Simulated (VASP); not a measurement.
# AcS2 in VASP: a series of runs

AcS2 is run at these levels: PBE; tasks: single point.

Everything below comes from runs of VASP 6.6.1. Logs are shortened: lines on timing, memory, paths and dates and some standing lists are left out, and cuts for length are marked.

## (1) The cell of the first run

It takes space group Fm-3m (No. 225, cubic). Conventional cell: a = 7.409 Å, b = 7.409 Å, c = 7.409 Å, α = 90.00°, β = 90.00°, γ = 90.00°. Within 4.2 Å of Ac (site symmetry m-3m) lie 8 S at 3.21 Å. S (site symmetry -43m) has 4 Ac at 3.21 Å and 6 S at 3.70 Å within 4.2 Å.

## (2) Single point, PBE

Input file INCAR:

```
  PREC = Accurate
  ENCUT = 520
  EDIFF = 1E-6
  ISMEAR = 0
  SIGMA = 0.05
  LREAL = False
  LASPH = True
  NELM = 100
  ALGO = Fast
  ISIF = 2
  LWAVE = False
  LCHARG = True
  GGA = PE
  LELF = True
  LVHAR = True
  NBANDS = 18
```

Input file KPOINTS:

```
Automatic mesh
0
Gamma
  8 8 8
```

Input file POSCAR:

```
AcS2
1.0
    0.0000000000      3.7043927010      3.7043927010
    3.7043927010      0.0000000000      3.7043927010
    3.7043927010      3.7043927010      0.0000000000
Ac S
1 2
Direct
    0.0000000000      0.0000000000      0.0000000000
    0.2500000000      0.2500000000      0.2500000000
    0.7500000000      0.7500000000      0.7500000000
```

Potentials or basis: VASP PAW PBE potentials, release 64 (Ac, S).

Launch:

```
$ cat potpaw_PBE.64/Ac/POTCAR potpaw_PBE.64/S/POTCAR > POTCAR
$ mpirun -np 1 vasp_std > vasp.out
```

OUTCAR:

```text
PREC = Accurate
   ENCUT = 520
   EDIFF = 1E-6
   ISMEAR = 0
   LREAL = False
   LASPH = True
   NELM = 100
   ISIF = 2
   GGA = PE

 ion  position               nearest neighbor table
   1  0.000  0.000  0.000-   3 3.21   3 3.21   3 3.21   2 3.21   3 3.21   2 3.21   2 3.21   2 3.21

   2  0.250  0.250  0.250-   1 3.21   1 3.21   1 3.21   1 3.21
   3  0.750  0.750  0.750-   1 3.21   1 3.21   1 3.21   1 3.21

  LATTYP: Found a face centered cubic cell.
 ALAT       =     7.4087854020

  Lattice vectors:

 A1 = (   0.0000000000,   3.7043927010,   3.7043927010)
 A2 = (   3.7043927010,   0.0000000000,   3.7043927010)
 A3 = (   3.7043927010,   3.7043927010,   0.0000000000)

Analysis of symmetry for initial positions (statically):
=====================================================================
 Subroutine PRICEL returns:
 Original cell was already a primitive cell.

 Routine SETGRP: Setting up the symmetry group for a
 face centered cubic supercell.

 Subroutine GETGRP returns: Found 48 space group operations
 (whereof 48 operations were pure point group operations)
 out of a pool of 48 trial point group operations.

The static configuration has the point symmetry O_h .

Analysis of symmetry for dynamics (positions and initial velocities):
=====================================================================
 Subroutine PRICEL returns:
 Original cell was already a primitive cell.

 Routine SETGRP: Setting up the symmetry group for a
 face centered cubic supercell.

 Subroutine GETGRP returns: Found 48 space group operations
 (whereof 48 operations were pure point group operations)
 out of a pool of 48 trial point group operations.

The dynamic configuration has the point symmetry O_h .

 Subroutine INISYM returns: Found 48 space group operations
 (whereof 48 operations are pure point group operations),
 and found     1 'primitive' translations

----------------------------------------------------------------------------------------

                                     Primitive cell

  volume of cell :     101.6672

  direct lattice vectors                    reciprocal lattice vectors
     0.000000000  3.704392701  3.704392701    -0.134974891  0.134974891  0.134974891
     3.704392701  0.000000000  3.704392701     0.134974891 -0.134974891  0.134974891
     3.704392701  3.704392701  0.000000000     0.134974891  0.134974891 -0.134974891

  length of vectors
     5.238802398  5.238802398  5.238802398     0.233783368  0.233783368  0.233783368

  position of ions in fractional coordinates (direct lattice)
     0.000000000  0.000000000  0.000000000
     0.250000000  0.250000000  0.250000000
     0.750000000  0.750000000  0.750000000

  ion indices of the primitive-cell ions
   primitive index   ion index
                 1           1
                 2           2
                 3           3

----------------------------------------------------------------------------------------

 KPOINTS: Automatic mesh

Automatic generation of k-mesh.
 Grid dimensions read from file:
 generate k-points for:    8    8    8

 Generating k-lattice:

  Cartesian coordinates                     Fractional coordinates (reciprocal lattice)
    -0.016871861  0.016871861  0.016871861     0.125000000  0.000000000  0.000000000
     0.016871861 -0.016871861  0.016871861     0.000000000  0.125000000  0.000000000
     0.016871861  0.016871861 -0.016871861     0.000000000  0.000000000  0.125000000

  Length of vectors
     0.029222921  0.029222921  0.029222921

  Shift w.r.t. Gamma in fractional coordinates (k-lattice)
     0.000000000  0.000000000  0.000000000

 Subroutine IBZKPT returns following result:
 ===========================================

 Found     29 irreducible k-points:

 Following reciprocal coordinates:
            Coordinates               Weight
  0.000000  0.000000  0.000000      1.000000
  0.125000  0.000000  0.000000      8.000000
  0.250000  0.000000  0.000000      8.000000
  0.375000  0.000000  0.000000      8.000000
  0.500000  0.000000  0.000000      4.000000
  0.125000  0.125000  0.000000      6.000000
[... 16 lines left out ...]
  0.500000  0.250000  0.125000     48.000000
 -0.375000  0.250000  0.125000     24.000000
 [... further k-points ...]
   k-points           NKPTS =     29   k-points in BZ     NKDIM =     29   number of bands    NBANDS=     18
   number of dos      NEDOS =    301   number of ions     NIONS =      3
   total plane-waves  NPLWV =  64000
   dimension x,y,z NGX =    40 NGY =   40 NGZ =   40
   dimension x,y,z NGXF=    80 NGYF=   80 NGZF=   80
   ions per type =               1   2
   NGX,Y,Z   is equivalent  to a cutoff of  12.69, 12.69, 12.69 a.u.
   NGXF,Y,Z  is equivalent  to a cutoff of  25.39, 25.39, 25.39 a.u.
 SYSTEM =  unknown system
   PREC   = accura    normal or accurate (medium, high low for compatibility)
   ISTART =      0    job   : 0-new  1-cont  2-samecut
   ICHARG =      2    charge: 1-file 2-atom 10-const
   ISPIN  =      1    spin polarized calculation?
   LNONCOLLINEAR =      F non collinear calculations
   LSORBIT =      F    spin-orbit coupling
   LASPH  =      T    aspherical Exc in radial PAW
   ENCUT  =  520.0 eV  38.22 Ry    6.18 a.u.   9.74  9.74  9.74*2*pi/ulx,y,z
   NELM   =    100;   NELMIN=  2; NELMDL= -5     # of ELM steps
   EDIFF  = 0.1E-05   stopping-criterion for ELM
   LREAL  =      F    real-space projection
   EDIFFG = 0.1E-04   stopping-criterion for IOM
   NSW    =      0    number of steps for IOM
   IBRION =     -1    ionic relax: 0-MD 1-quasi-New 2-CG
   NFREE  =      0    steps in history (QN), initial steepest desc. (CG)
   ISIF   =      2    stress and relaxation
   ISYM   =      2    0-nonsym 1-usesym 2-fastsym
   POTIM  = 0.5000    time-step for ionic-motion
   TEBEG  =    0.0;   TEEND  =   0.0 temperature during run
   PSTRESS=    0.0 pullay stress
   NELECT =      23.0000    total number of electrons
   NUPDOWN=      -1.0000    fix difference up-down
   EMIN   =  10.00;   EMAX   =-10.00  energy-range for DOS
   EFERMI =   0.00;   METHOD = LEGACY
   ISMEAR =     0;   SIGMA  =   0.05  broadening in eV -4-tet -1-fermi 0-gaus
   EFERMI_NEDOS =   21; number of points for ismear=-14 and -15
   IALGO  =     68    algorithm
   IMIX   =      4    mixing-type and parameters
     AMIX     =   0.40;   BMIX     =  1.00
     AMIX_MAG =   1.60;   BMIX_MAG =  1.00
  volume/ion in A,a.u.               =      33.89       228.69
  Fermi-wavevector in a.u.,A,eV,Ry     =   0.997525  1.885049 13.538559  0.995056
  Thomas-Fermi vector in A             =   2.129687
   LORBIT       =      0    0 simple, 1 ext, 2 COOP (PROOUT), +10 PAW based schemes
   GGA     = PE    functional components
   LHFCALC =     F    Hartree Fock is set to
   AEXX    =    0.0000 exact exchange contribution
   IVDW    =     0    specifies the selected vdW correction
   LEPSILON=     F    determine dielectric tensor
   LRPA    =     F    only Hartree local field effects (RPA)
 non-spin polarized calculation
 RMM-DIIS sequential band-by-band and
 Gauss-broadening in eV      SIGMA  =   0.05
  energy-cutoff  :      520.00
  volume of cell :      101.67
 maximum number of plane-waves:      2764
   NGX = 19   NGY = 19   NGZ = 19

 number of electron      22.9999998 magnetization

 Free energy of the ion-electron system (eV)
  ---------------------------------------------------
  ext. energy  EPLUGINS =         0.00000000
  ---------------------------------------------------
  free energy    TOTEN  =       -16.58311191 eV

  energy without entropy =      -16.57348519  energy(sigma->0) =      -16.57829855

 E-fermi :   2.3021     XC(G=0):  -8.4239

 val. band max:        2.2973596321   @ k =   0.2500   0.1250   0.0000
 cond. band min:       2.3183414080   @ k =  -0.2500   0.1250   0.0000
 fundamental gap:      0.0209817759
 Fermi energy:         2.3021253874

 k-point     1 :       0.0000    0.0000    0.0000
  band No.  band energies     occupation
      1     -31.8057      2.00000
      2     -11.4312      2.00000
      3     -11.4312      2.00000
      4     -11.4312      2.00000
      5      -8.8237      2.00000
      6      -7.8183      2.00000
[... 10 lines left out ...]
     17       9.0191      0.00000
     18       9.0385      0.00000

 k-point     2 :       0.1250    0.0000    0.0000
  band No.  band energies     occupation
      1     -31.8053      2.00000
      2     -11.4897      2.00000
      3     -11.4349      2.00000
      4     -11.4349      2.00000
      5      -8.7125      2.00000
      6      -7.8622      2.00000
[... 10 lines left out ...]
     17       8.8493      0.00000
     18       9.0466      0.00000

 k-point     3 :       0.2500    0.0000    0.0000
  band No.  band energies     occupation
      1     -31.8044      2.00000
      2     -11.6154      2.00000
      3     -11.4437      2.00000
      4     -11.4437      2.00000
      5      -8.4848      2.00000
      6      -7.9304      2.00000
[... 10 lines left out ...]
     17       8.5152      0.00000
     18       8.5158      0.00000

 k-point     4 :       0.3750    0.0000    0.0000
  band No.  band energies     occupation
      1     -31.8035      2.00000
      2     -11.7246      2.00000
      3     -11.4525      2.00000
      4     -11.4525      2.00000
      5      -8.3748      2.00000
      6      -7.8784      2.00000
[... 375 lines left out ...]
      4     -11.4552      2.00000
      5      -8.2733      2.00000
      6      -8.0138      2.00000
[... 10 lines left out ...]
     17       8.6749      0.00000
     18       9.0068      0.00000

 k-point    23 :       0.5000    0.2500    0.1250
  band No.  band energies     occupation
      1     -31.8030      2.00000
      2     -11.7062      2.00000
      3     -11.5420      2.00000
      4     -11.4649      2.00000
      5      -8.1704      2.00000
      6      -7.9733      2.00000
[... 10 lines left out ...]
     17       8.3137      0.00000
     18       8.6043      0.00000

 k-point    24 :      -0.3750    0.2500    0.1250
  band No.  band energies     occupation
      1     -31.8027      2.00000
      2     -11.7204      2.00000
      3     -11.5656      2.00000
      4     -11.4695      2.00000
      5      -8.1800      2.00000
      6      -7.9013      2.00000
[... 10 lines left out ...]
     17       8.3771      0.00000
     18       8.5122      0.00000

 [... further k-points ...]

------------------------ aborting loop because EDIFF is reached ----------------------------------------

  FORCE on cell =-STRESS in cart. coord.  units (eV):
  Direction    XX          YY          ZZ          XY          YZ          ZX
  --------------------------------------------------------------------------------------
  -------------------------------------------------------------------------------------
  Total       -3.8095802     -3.8095802     -3.8095802      0.0000000      0.0000000      0.0000000
  in kB      -60.0352944    -60.0352944    -60.0352944      0.0000000      0.0000000      0.0000000
  external PRESSURE =     -60.0352944 kB  Pullay stress =       0.0000000 kB

 VOLUME and BASIS-vectors are now :
 -----------------------------------------------------------------------------
  energy-cutoff  :      520.00
  volume of cell :      101.67
      direct lattice vectors                 reciprocal lattice vectors
     0.000000000  3.704392701  3.704392701    -0.134974891  0.134974891  0.134974891
     3.704392701  0.000000000  3.704392701     0.134974891 -0.134974891  0.134974891
     3.704392701  3.704392701  0.000000000     0.134974891  0.134974891 -0.134974891

 POSITION                                       TOTAL-FORCE (eV/Angst)
 -----------------------------------------------------------------------------------
      0.00000      0.00000      0.00000        -0.000000     -0.000000     -0.000000
      1.85220      1.85220      1.85220        -0.000000     -0.000000     -0.000000
      5.55659      5.55659      5.55659         0.000000      0.000000      0.000000
 -----------------------------------------------------------------------------------
    total drift:                               -0.000000     -0.000000      0.000000

  FREE ENERGIE OF THE ION-ELECTRON SYSTEM (eV)
  ---------------------------------------------------
  free  energy   TOTEN  =       -16.5831119058 eV

  energy  without entropy=      -16.5734851851  energy(sigma->0) =      -16.57829855
```

Run time: 1.8 min. Hardware: 1 thread of Intel Xeon Platinum 8259CL at 2.50GHz (Skylake/Cascade Lake), shared host; peak memory 0.28 GiB.

Results:

```
Free energy            : -16.5831 eV
Pressure               : -6.0 GPa
Band gap on the k mesh : zero (an odd number of electrons rules out a gap without spin polarisation)
```

Caveat: the cell stands under tension; spin-orbit coupling is left out, which moves the levels of the heavy elements; an odd number of electrons without spin polarisation forces a metal; a magnetic or distorted state may lie lower.

## (3) Single point, PBE (atom 3 (S) moved 0.05 Å along y)

Input file INCAR:

```
PREC     = Accurate       # precision mode
ENCUT    = 520            # plane-wave cutoff, eV
EDIFF    = 1E-6           # SCF threshold, eV
ISMEAR   = 0              # smearing method
SIGMA    = 0.05           # smearing width, eV
LREAL    = F              # projectors in reciprocal space
LASPH    = T              # aspherical terms in the spheres
NELM     = 100            # most SCF steps
ALGO     = Fast           # electronic algorithm
ISIF     = 2              # what is computed and relaxed
LWAVE    = F              # write WAVECAR
LCHARG   = T              # write CHGCAR
GGA      = PE             # functional
LELF     = T              # ELF
LVHAR    = T            
NBANDS   = 18             # bands
```

Input file KPOINTS:

```
regular mesh
0
Gamma
  8 8 8
```

Input file POSCAR:

```
AcS2
1.0
    0.0000000000      3.5260496220      3.5260496220
    3.5260496220      0.0000000000      3.5260496220
    3.5260496220      3.5260496220      0.0000000000
Ac S
1 2
Direct
    0.0000000000      0.0000000000      0.0000000000
    0.2500000000      0.2500000000      0.2500000000
    0.7570900874      0.7429099126      0.7570900874
```

Potentials or basis: VASP PAW PBE potentials, release 64 (Ac, S).

Launch:

```
$ cat potpaw_PBE.64/Ac/POTCAR potpaw_PBE.64/S/POTCAR > POTCAR
$ mpirun -np 1 vasp_std > vasp.out
```

Run time: 5 min. Hardware: 1 thread of Intel Xeon Platinum 8259CL at 2.50GHz (Skylake/Cascade Lake), shared host; peak memory 0.37 GiB.

The run converged. Its results:

```yaml
Free_energy: -16.8754 eV
Pressure: 0.0 GPa
Largest_force: 0.143 eV/Å
Band_gap_on_the_k_mesh: zero (an odd number of electrons rules out a gap without spin polarisation)
```

Forces in eV/Å, atoms in the order of the input:
```
Ac   0.000  0.072  0.000
S    0.000  0.071  0.000
S    0.000 -0.143  0.000
```

Stress tensor (GPa, compression positive):
```
-0.02  0.00  0.36
 0.00 -0.05  0.00
 0.36  0.00 -0.02
```

Levels at points of the mesh, in eV from the Fermi level:
```
           k point  band 9  band 10  band 11  band 12  band 13  band 14
(0.00, 0.00, 0.00)   -2.67     0.03     0.05     0.08     3.71     3.71
(0.50, 0.00, 0.00)   -1.44    -1.12    -0.66    -0.61     4.50     4.56
(0.00, 0.50, 0.00)   -1.50    -1.09    -0.73    -0.68     4.49     4.54
(0.50, 0.50, 0.00)   -1.51    -0.31    -0.30     0.30     3.49     5.57
(0.50, 0.00, 0.50)   -1.48    -0.36    -0.26     0.30     3.49     5.54
```

Caveat: the cell differs from its parent crystal (atom 3 (S) moved 0.05 Å along y); spin-orbit coupling is left out, which moves the levels of the heavy elements; an odd number of electrons without spin polarisation forces a metal; a magnetic or distorted state may lie lower.

The gap in the log of VASP goes by the Fermi energy; the results here count the filled bands.